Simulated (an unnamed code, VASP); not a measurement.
**One calculation of Os, two programs**

```
CELL_PARAMETERS angstrom
0.00000 1.91588 1.91588
1.91588 0.00000 1.91588
1.91588 1.91588 0.00000
ATOMIC_POSITIONS crystal
Os 0.00000 0.00000 0.00000
```

Alike in both runs: task single point; functional PBE; k mesh 8 × 8 × 8; occupations gaussian, width 0.05 eV; no spin polarisation.

|  | VASP | unnamed code |
| --- | --- | --- |
| version | VASP 6.6.1 | unnamed code |
| potentials or method | VASP PAW PBE potentials, release 64 (Os) | scalar-relativistic, plane waves, PAW |
| plane-wave cutoff (eV) | 520 | 600 |
| valence electrons in the cell | 8 | 16 |

```tsv
	VASP	unnamed code	unnamed code less VASP
pressure (GPa)	7.6	7.6	-0.05
```

VASP's potentials hold 8 valence electrons a cell and the unnamed code's 16, so a difference there can come from the potentials and not from the codes.

Neither program's run includes spin-orbit coupling.
